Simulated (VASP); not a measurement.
CsI:

```
Cs I
1.0
     4.60903    0.00000    0.00000
     0.00000    4.60903    0.00000
     0.00000    0.00000    4.60903
Cs I
1 1
Direct
  0.00000 0.00000 0.00000
  0.50000 0.50000 0.50000
```

Base run:

* Program: VASP 6.6.1
* Functional: r2SCAN
* Potentials or basis: VASP PAW PBE potentials, release 64 (Cs_sv, I)
* Cutoff: 550 eV
* k mesh: 6 × 6 × 6
* Occupations: fermi-dirac, width 0.02 eV
* Spin: no spin polarisation

Its results: band gap on the k mesh 4.50 eV (least direct gap 4.59 eV); pressure 0.0 GPa.

Question: The run is repeated on the same cell with these changes: functional from r2SCAN to PBE0; cutoff from 550 eV to 400 eV. What comes out?

Answer: Band gap on the k mesh 5.46 eV (least direct gap 5.56 eV); pressure 0.1 GPa.

Caveats: the PAW data sets were made with another functional, which shifts forces and pressure a little; spin-orbit coupling is left out, which moves the levels of the heavy elements.

A k mesh can miss the band edges.

Wall-clock times with 2 atoms in the input: r2SCAN single point, 1.8 min on one MPI rank of Intel Xeon Platinum 8259CL (Skylake/Cascade Lake); PBE0 single point, 20 min on one MPI rank of AMD EPYC 9R45 (Zen 5). Each time covers all that its run computed. The hosts were shared with other jobs, which can slow a run.
